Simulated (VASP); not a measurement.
A run of VASP 6.6.1 is set up as follows.

The input INCAR:

```
SYSTEM = BP
PREC = Accurate ; ENCUT = 420
EDIFF = 1E-6 ; ISMEAR = 0
SIGMA = 0.04 ; LREAL = .FALSE.
LASPH = .TRUE. ; NELM = 120
ALGO = Normal ; ISIF = 2
LWAVE = .FALSE. ; LCHARG = .FALSE.
LDIPOL = .TRUE. ; IDIPOL = 3
DIPOL = 0.5 0.5 0.657 ; GGA = PE
IVDW = 13 ; NBANDS = 11
GGA_COMPAT = .FALSE. ; NELMDL = -8
```

Contents of KPOINTS:

```
regular mesh
0
G
  12 12 1
  0 0 0
```

The input POSCAR:

```
BP
1.0
    3.2605965391      0.0000000000      0.0000000000
   -1.6302982695      2.8237594343      0.0000000000
    0.0000000000      0.0000000000     21.3200000000
B P
1 1
Direct
    0.3333333333      0.6666666667      0.6575438675
    0.6666666667      0.3333333333      0.6570887600
```

Potentials or basis: VASP PAW PBE potentials, release 64 (B, P).

Run with:

```bash
$ cat potpaw_PBE.64/B/POTCAR potpaw_PBE.64/P/POTCAR > POTCAR
$ mpirun -np 1 vasp_std > vasp.out
```

Task: Estimate the band gap on the k mesh.

Result: 0.95 eV.

Task: Predict the dispersion energy per atom.

Result: -0.146 eV.

Task: What does it give for the largest force?

Result: 0.028 eV/Å.

Forces on the atoms (eV/Å):
```
B    0.000  0.000 -0.028
P    0.000  0.000  0.028
```

Time and hardware: the PBE+D4 single point behind this (2 atoms in its input) took 46 s (wall time) on one MPI rank of Intel Xeon 8481C. The host was shared, so the time is rough.
